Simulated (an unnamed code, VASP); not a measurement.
One calculation of Li2O, two programs

```
Li O
1.0
     0.00000    2.41054    2.41054
     2.30950    0.10104    2.30950
     2.30950    2.30950    0.10104
Li O
2 1
Direct
  0.25000 0.25000 0.25000
  0.75000 0.75000 0.75000
  0.00000 0.00000 0.00000
```

Change from the starting cell: strain +0.0875 x Voigt [0, 0, 0, 1, 0, 0], atoms carried along.

Alike in both runs: task single point; functional PBE; k mesh 8 × 8 × 8; occupations gaussian, width 0.05 eV; no spin polarisation.

|  | VASP | unnamed code |
| --- | --- | --- |
| version | VASP 6.6.1 | unnamed code |
| potentials or method | VASP PAW PBE potentials, release 64 (Li_sv, O), cutoff 750 eV | scalar-relativistic, plane waves, PAW |
| valence electrons in the cell | 12 | 12 |

The unnamed code gave:

* gap on the k mesh at the Fermi level (eV): 4.85
* least direct gap on the mesh (eV): 5.06
* pressure (GPa): 1.1
* traceless stress, the component that is largest in VASP (GPa): -4.99
* rms of the force components (eV/Å): 0.004

Q: What did VASP give for the same quantities?

A: gap on the k mesh at the Fermi level (eV): 4.84; least direct gap on the mesh (eV): 5.06; pressure (GPa): 0.8; traceless stress, the component that is largest in VASP (GPa): -5.06; rms of the force components (eV/Å): 0.010.

Atom by atom the forces differ by 0.005 eV/Å (rms over components).

Time and hardware:

|  | VASP | unnamed code |
| --- | --- | --- |
| wall time | not given | 2 s |
| run on | 1 core | 1 thread |
| processor | Intel Xeon Platinum 8488C (Sapphire Rapids) | Arm Neoverse V1 |
| launch command | `mpirun -np 1 vasp_std > vasp.out` | `dft run input.yaml --threads 1 --pin off --max-ram 2560MiB --backend cpu --events-out ev --progress --plain --runs-dir out` |

Each time is that of a single run on a shared host, so it is rough. A time includes anything else that the run computed. The unnamed code was a development build. These times show the scale of the cost.
